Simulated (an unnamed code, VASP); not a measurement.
# One calculation of Rh, two programs

```xyz
2
Lattice="2.7249 0.0000 0.0000 -1.3624 2.3598 0.0000 0.0000 0.0000 4.3851" Properties=species:S:1:pos:R:3 pbc="T T T"
Rh    1.3624    0.7866    3.2888
Rh    0.0000    1.5732    1.0963
```

Alike in both runs: task single point; functional PBE; k mesh 21 × 21 × 12; occupations gaussian, width 0.15 eV; no spin polarisation.

|  | VASP | unnamed code |
| --- | --- | --- |
| version | VASP 6.6.1 | unnamed code |
| potentials or method | VASP PAW PBE potentials, release 64 (Rh_pv) | scalar-relativistic, plane waves, PAW |
| plane-wave cutoff (eV) | 500 | 420 |
| valence electrons in the cell | 30 | 34 |

VASP gave:

| Property | Result |
| --- | --- |
| gap on the k mesh at the Fermi level (eV) | none |
| pressure (GPa) | 0.1 |
| traceless stress, the component that is largest in VASP (GPa) | 0.38 |

Problem. What did the unnamed code give for the same quantities?

Solution. gap on the k mesh at the Fermi level (eV): none; pressure (GPa): 0.1; traceless stress, the component that is largest in VASP (GPa): 0.37.

A gap of «none» marks a metal or a gap that the smearing closes. With one functional, cell and mesh, what is left measures potentials, basis and numerics. VASP's potentials hold 30 valence electrons a cell and the unnamed code's 34, so a difference there can come from the potentials and not from the codes.

Time and hardware:

- unnamed code: 9.9 s of wall time on 2 threads of an Arm Neoverse N1, started by `dft run input.yaml --threads 2 --pin off --max-ram 4096MiB --backend cpu --events-out ev --progress --plain --runs-dir out`.

Each time is that of a single run on a shared host, so it is rough. A run may also have computed things that aren't shown. The unnamed code was a development build. These times show the scale of the cost.
